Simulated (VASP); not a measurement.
Input of a VASP 6.6.1 run:

File INCAR:

```
ALGO = Normal ; EDIFF = 1E-7
ENCUT = 520 ; GGA = PE
ISIF = 2 ; ISMEAR = -1
ISPIN = 2 ; LASPH = True
LCHARG = False ; LMAXMIX = 6
LORBIT = 11 ; LREAL = False
LWAVE = False ; MAGMOM = 1 1 1 0 0
NBANDS = 57 ; NELM = 150
PREC = Accurate ; SIGMA = 0.05
```

File KPOINTS:

```
k-points
0
Gamma
  5 5 5
```

Contents of POSCAR:

```
Yb3SnC
1.0
    5.9148470000      0.0000000000      0.0000000000
    0.0000000000      5.9148470000      0.0000000000
    0.0000000000      0.0000000000      5.9148470000
Yb Sn C
3 1 1
Direct
    0.5000000000      0.5000000000      0.0000000000
    0.5000000000      0.0000000000      0.5000000000
    0.0000000000      0.5000000000      0.5000000000
    0.5000000000      0.5000000000      0.5000000000
    0.0000000000      0.0000000000      0.0000000000
```

Potentials or basis: VASP PAW PBE potentials, release 64 (Yb, Sn_d, C).

Run with:

```bash
$ cat potpaw_PBE.64/Yb/POTCAR potpaw_PBE.64/Sn_d/POTCAR potpaw_PBE.64/C/POTCAR > POTCAR
$ mpirun -np 1 vasp_std > vasp.out
```

Problem. Predict the pressure.

Solution. -0.7 GPa.

Problem. Predict the site moments.

Solution. Yb +0.03; Sn +0.02; C +0.83 μB.

Problem. What does it give for the net moment?

Solution. 1.89 μB per cell.

 The state reached can hang on the start; a lower one may exist.

The PBE single point behind this (5 atoms in its input) took 41 min of wall time on one MPI rank of Intel Xeon Platinum 8488C (Sapphire Rapids). The host was shared, so the time is rough.
